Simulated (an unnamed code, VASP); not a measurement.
# One calculation of GaSb, two programs

```
CELL_PARAMETERS angstrom
0.00000 3.06588 2.97390
3.06588 0.00000 2.97390
3.06588 3.06588 0.00000
ATOMIC_POSITIONS crystal
Ga 0.00000 0.00000 0.00000
Sb 0.25000 0.25000 0.25000
```

Change from the starting cell: uniaxial_z strain -3.0%.

Alike in both runs: task single point; functional r2SCAN; k mesh 8 × 8 × 8; occupations fermi-dirac, width 0.02 eV; no spin polarisation.

```csv
,VASP,unnamed code
version,VASP 6.6.1,unnamed code
potentials or method,"VASP PAW PBE potentials, release 64 (Ga_d, Sb_d_GW)","plane waves, PAW"
plane-wave cutoff (eV),550,500
valence electrons in the cell,28,28
```

```tsv
	VASP	unnamed code	unnamed code less VASP
pressure (GPa)	1.8	1.7	-0.01
traceless stress, the component that is largest in VASP (GPa)	0.96	0.96	+0.001
```

VASP's potentials were made for PBE, not for r2SCAN. With one functional, cell and mesh, what is left measures potentials, basis and numerics.

Neither program's run includes spin-orbit coupling.

Time and hardware:

- unnamed code: 5.5 s of wall time on 2 threads of an AMD EPYC 7R13 (Zen 3), started by `dft run input.yaml --threads 2 --pin off --max-ram 20275MiB --backend cpu --events-out ev --progress --plain --runs-dir out`.

Each run was timed once on a host shared with other jobs, which can slow it. A run may also have computed things that aren't shown. The unnamed code was a development build. These times show the scale of the cost.
